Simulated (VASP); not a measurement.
Here is a VASP 6.6.1 calculation.

Contents of INCAR:

```
ALGO     = Fast           # electronic algorithm
EDIFF    = 1E-6           # SCF threshold, eV
ENCUT    = 520            # plane-wave cutoff, eV
GGA      = PE             # functional
ISIF     = 2              # what is computed and relaxed
ISMEAR   = 0              # smearing method
LASPH    = True           # aspherical terms in the spheres
LCHARG   = False          # write CHGCAR
LREAL    = False          # projectors in reciprocal space
LWAVE    = False          # write WAVECAR
NBANDS   = 19             # bands
NELM     = 80             # most SCF steps
PREC     = Accurate       # precision mode
SIGMA    = 0.1            # smearing width, eV
```

The input KPOINTS:

```
k-points
0
Gamma
  14 14 10
```

Contents of POSCAR:

```
Ti
1.0
    2.1382582147      2.1382582147      0.0000000000
   -2.0354573390      2.0354573390      0.0000000000
    0.0000000000      0.0000000000      4.0709146779
Ti
2
Direct
    0.0000000000      0.0000000000      0.0000000000
    0.5000000000      0.5000000000      0.5000000000
```

Potentials or basis: VASP PAW PBE potentials, release 64 (Ti_sv).

Run with:

```bash
$ cat potpaw_PBE.64/Ti_sv/POTCAR > POTCAR
$ mpirun -np 1 vasp_std > vasp.out
```

(1) Estimate the band gap on the k mesh.

(2) What does it give for the pressure?

## Answers

(1) zero (bands 12 and 13 overlap by 1.16 eV).

(2) -2.2 GPa.

Caveat: the cell differs from its parent crystal (uniaxial strain along a: +4.0 %).

The PBE single point behind this (2 atoms in its input) needed 6.7 min of wall time on one MPI rank of Intel Xeon Platinum 8259CL (Skylake/Cascade Lake). The host was shared with other jobs, which can slow a run.
